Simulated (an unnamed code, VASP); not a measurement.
One calculation of AgBr, two programs

The input INCAR:

```
SYSTEM = AgBr
PREC = Accurate ; ENCUT = 400
EDIFF = 1E-8 ; ISMEAR = -1
SIGMA = 0.03 ; LREAL = .False.
LASPH = .True. ; NELM = 120
ALGO = Normal ; ISIF = 2
LWAVE = .False. ; LCHARG = .False.
GGA = PE ; LEFG = .True.
NBANDS = 16 ; GGA_COMPAT = .False.
```

Contents of KPOINTS:

```
regular mesh
0
Gamma
  7 7 7
  0 0 0
```

POSCAR

```
AgBr
1.0
    0.0000000000      2.8666799533      2.8666799533
    2.8666799533      0.0000000000      2.8666799533
    2.8666799533      2.8666799533      0.0000000000
Ag Br
1 1
Direct
    0.5000000000      0.5000000000      0.5000000000
    0.0000000000      0.0000000000      0.0000000000
```

Input for the unnamed code:

```yaml
crystal:
  lattice:
    - [0.0, 2.8666799533, 2.8666799533]
    - [2.8666799533, 0.0, 2.8666799533]
    - [2.8666799533, 2.8666799533, 0.0]
  atoms:
    - { symbol: Ag, position: [0.5, 0.5, 0.5] }
    - { symbol: Br, position: [0.0, 0.0, 0.0] }
kpoints:
  mp_grid: { grid: [7, 7, 7] }
scf:
  occupations: { method: fermi_dirac, width: 0.03 }
hamiltonian:
  xc: pbe
  pseudopotentials: { kind: all_electron, datasets: crystal }
output:
  forces: true
  stress: true
  eigenvalues: true
  efg: { contact_densities: true }
```

Change from the starting cell: volume scaled by 0.98, crystal datasets.

Alike in both runs: task electric field gradients; functional PBE; k mesh 7 × 7 × 7; occupations fermi-dirac, width 0.03 eV; no spin polarisation.

|  | VASP | unnamed code |
| --- | --- | --- |
| version | VASP 6.6.1 | unnamed code |
| potentials or method | VASP PAW PBE potentials, release 64 (Ag, Br), cutoff 400 eV | all-electron PAW with datasets made for the crystal, scalar-relativistic |

```csv
,VASP,unnamed code,unnamed code less VASP
pressure (GPa),2.3,2.5,+0.24
```

The unnamed code ran all-electron here, and VASP with PAW potentials.

Time and hardware:

- unnamed code: 2.5 s of wall time on 1 thread of an Intel Xeon 6975P-C (Granite Rapids), started by `dft run input.yaml --threads 1 --pin off --max-ram 3072MiB --backend cpu --events-out ev --progress --plain --runs-dir out`.

Each time is that of a single run on a shared host, so it is rough. A time includes anything else that the run computed. The unnamed code was a development build.
